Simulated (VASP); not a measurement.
Wanted: the native input for a VASP 6.6.1 run.

```yaml
Task: single point
Functional: PBEsol
Potentials_or_basis: VASP PAW PBE potentials, release 64 (Si)
Cutoff: 520 eV
k_mesh: 2 × 2 × 2
Occupations: fermi-dirac, width 0.02 eV
Spin: no spin polarisation
Dipole_correction: no
Further_INCAR_settings: LREAL = Auto; ALGO = Normal; EDIFF = 1e-06; NBANDS = 48
```

The structure of Si (a cell with a defect) lies in POSCAR:

```
Si
1.0
    0.0000000000      5.4300000000      5.4300000000
    5.4300000000      0.0000000000      5.4300000000
    5.4300000000      5.4300000000      0.0000000000
Si
17
Direct
   -0.0748618785      0.0784162063     -0.0102762431
    0.1090239411      0.1026703499      0.1398342541
   -0.0405248619      0.0490515654      0.5502486188
    0.1646224678      0.1389871087      0.6296500921
    0.0512246777      0.4715930018     -0.0249263352
    0.1933701657      0.5317127072      0.1656906077
   -0.0214456722      0.5097145488      0.5205985267
    0.1314732965      0.6613627993      0.6105709024
    0.4981307551     -0.0286464088     -0.0667495396
    0.6165837937      0.0291804788      0.1345211786
    0.5287937385      0.0197329650      0.4532872928
    0.6278360958      0.2210405157      0.5138029466
    0.5448895028      0.4043370166      0.0912799263
    0.6652854512      0.6191712707      0.1237937385
    0.4965377532      0.6066850829      0.4450460405
    0.5808379374      0.6334714549      0.6747053407
    0.2974677716      0.8238029466      0.9304143646
```

The input as run:

INCAR

```
SYSTEM = Si
PREC = Accurate
ENCUT = 520
EDIFF = 1E-6
ISMEAR = -1
SIGMA = 0.02
LREAL = Auto
LASPH = .True.
NELM = 80
ALGO = Normal
ISIF = 2
LWAVE = .False.
LCHARG = .False.
GGA = PS
NBANDS = 48
```

KPOINTS

```
Automatic mesh
0
Gamma
  2 2 2
  0 0 0
```

Potentials or basis: VASP PAW PBE potentials, release 64 (Si).

Launch:

```bash
$ cat potpaw_PBE.64/Si/POTCAR > POTCAR
$ mpirun -np 1 vasp_std > vasp.out
```

Results of the run:

```yaml
Pressure: 1.4 GPa
Largest_force: 3.307 eV/Å
Band_gap_on_the_k_mesh: zero (band 34 reaches 6.68 eV, above the bottom of band 35 at 6.52 eV)
```

Caveat: the k points lie up to 0.50 Å⁻¹ apart; the PAW data sets were made with another functional, which shifts forces and pressure a little.

Run time: 2.4 min on 1 thread of Intel(R) Xeon(R) Platinum 8488C (Sapphire Rapids), on a shared host, peak memory 0.46 GiB.
